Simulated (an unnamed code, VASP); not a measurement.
# WC in VASP and in the unnamed code

```
W C
1.0
     2.92177    0.00000    0.00000
    -1.46089    2.53033    0.00000
     0.00000    0.00000    2.84708
W C
1 1
Direct
  0.00000 0.00000 0.00000
  0.66667 0.33333 0.50000
```

Alike in both runs: task single point; functional PBE; k mesh 12 × 12 × 12; occupations gaussian, width 0.1 eV; no spin polarisation.

|  | VASP | unnamed code |
| --- | --- | --- |
| version | VASP 6.6.1 | unnamed code |
| potentials or method | VASP PAW PBE potentials, release 64 (W_sv, C_h) | scalar-relativistic, plane waves, PAW |
| plane-wave cutoff (eV) | 1300 | 420 |
| valence electrons in the cell | 18 | 18 |

VASP gave:

| Item | Value |
| --- | --- |
| gap on the k mesh at the Fermi level (eV) | none |
| pressure (GPa) | 1.1 |
| traceless stress, the component that is largest in VASP (GPa) | 0.10 |

Q: What did the unnamed code give for the same quantities?

A: gap on the k mesh at the Fermi level (eV): none; pressure (GPa): 0.1; traceless stress, the component that is largest in VASP (GPa): -0.09.

A gap of «none» marks a metal or a gap that the smearing closes.

Spin-orbit coupling is off throughout.

Run times:

|  | VASP | unnamed code |
| --- | --- | --- |
| wall time | not given | 2 s |
| run on | 1 core | 2 threads |
| processor | Intel Xeon Platinum 8259CL (Skylake/Cascade Lake) | Intel Xeon Platinum 8488C (Sapphire Rapids) |
| launch command | `mpirun -np 1 vasp_std > vasp.out` | `dft run input.yaml --threads 2 --pin off --max-ram 5632MiB --backend cpu --events-out ev --progress --plain --runs-dir out` |

Each time is that of a single run on a shared host, so it is rough. A time includes anything else that the run computed. The unnamed code was a development build.
